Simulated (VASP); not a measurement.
## TiAl: single point with LDA

TiAl, a slab with vacuum:

```
Ti Al
1.0
     3.01800    0.00000    0.00000
     0.00000    3.01800    0.00000
     0.00000    0.00000   19.52700
Ti Al
2 2
Cartesian
  1.5090 1.5090 9.0090
  1.5090 1.5090 12.0270
  0.0000 0.0000 7.5000
  0.0000 0.0000 10.5180
```

```json
{"Program": "VASP 6.6.1", "Task": "single point", "Functional": "LDA", "Potentials or basis": "VASP PAW LDA potentials, release 64 (Ti_sv, Al)", "Cutoff": "400 eV", "k mesh": "6 × 6 × 1", "Occupations": "gaussian, width 0.1 eV", "Spin": "no spin polarisation"}
```

```json
{
  "Largest force": "0.849 eV/Å",
  "Band gap on the k mesh": "zero (bands 15 and 16 overlap by 0.06 eV)"
}
```

Forces in eV/Å, atoms in the order of the input:
```
Ti   0.000  0.000 -0.849
Ti   0.000  0.000  0.631
Al   0.000  0.000 -0.320
Al   0.000  0.000  0.538
```

Levels at points of the mesh, in eV from the Fermi level:
| k point | band 11 | band 12 | band 13 | band 14 | band 15 | band 16 | band 17 | band 18 | band 19 | band 20 |
| --- | --- | --- | --- | --- | --- | --- | --- | --- | --- | --- |
| (0.00, 0.00, 0.00) | -4.17 | -1.97 | -1.41 | -0.77 | -0.01 | 0.69 | 0.70 | 0.70 | 1.75 | 1.75 |
| (0.50, 0.00, 0.00) | -4.62 | -2.76 | -0.82 | -0.80 | -0.37 | -0.05 | 0.43 | 0.72 | 0.98 | 1.22 |
| (0.50, 0.50, 0.00) | -2.94 | -2.82 | -1.56 | -1.56 | -0.55 | 1.07 | 1.07 | 1.33 | 1.72 | 3.20 |

Wall time 36 s on 1 thread of Intel Xeon 8481C, with other jobs on the host, peak memory 0.19 GiB.
